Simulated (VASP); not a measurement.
**AgI: elastic constants with LDA**

AgI:

```xyz
2
Lattice="0.0000 3.0110 3.0110 3.0110 0.0000 3.0110 3.0110 3.0110 0.0000" Properties=species:S:1:pos:R:3 pbc="T T T"
Ag    0.0000    0.0000    0.0000
I     4.5165    4.5165    4.5165
```

* Program: VASP 6.6.1
* Task: elastic constants
* Functional: LDA
* Potentials or basis: VASP PAW LDA potentials, release 64 (Ag, I)
* Cutoff: 500 eV
* k mesh: 6 × 6 × 6
* Occupations: gaussian, width 0.01 eV
* Spin: no spin polarisation
* Dipole correction: no
* Ions in elastic constants: relaxed
* Further INCAR settings: ALGO = Normal; EDIFF = 1e-08; IBRION = 6; POTIM = 0.015; NSW = 1; ISIF = 3

| Quantity | Value |
| --- | --- |
| Elastic constants C11, C12, C44 | 85, 91, -4 GPa |
| Voigt bulk modulus | 89 GPa |
| Highest phonon frequency at Γ, LO-TO splitting left out | 169 cm⁻¹ |

Phonon frequencies in cm⁻¹ (negative: imaginary):
| q point | frequencies |
| --- | --- |
| (0.000, 0.000, 0.000) | 0 0 0 169 169 169 |

Elastic tensor in Voigt notation (GPa, in the Cartesian axes of the cell as first typed):
```
85 91 91  0  0  0
91 85 91  0  0  0
91 91 85  0  0  0
 0  0  0 -4  0  0
 0  0  0  0 -4  0
 0  0  0  0  0 -4
```

Clamped-ion elastic tensor (GPa):
```
85 91 91  0  0  0
91 85 91  0  0  0
91 91 85  0  0  0
 0  0  0 66  0  0
 0  0  0  0 66  0
 0  0  0  0  0 66
```

It took 2.1 min on 1 thread of Intel(R) Xeon(R) 6975P-C (Granite Rapids), on a shared host, peak memory 0.22 GiB.

Note on the elastic constants: the cell is under a pressure of 10.0 GPa, the mean of the first three numbers on OUTCAR's first "in kB" line. With IBRION = 6, VASP's tables follow a convention in which the nine constants of the upper-left block (C11, C12, …, C33) lack the cell's pressure, while stability, moduli and sound speeds follow from the slopes of stress against strain, which include it. So 10.0 GPa was added to those nine, and the others, such as C44, are unchanged. That makes C11 85 GPa in place of 75, and the Voigt bulk modulus 89 GPa in place of 79.

Caveat: the cell is under stress, which shifts elastic constants; the elastic tensor has a negative eigenvalue, so either the cell is unstable as it stands or the mesh is too thin.
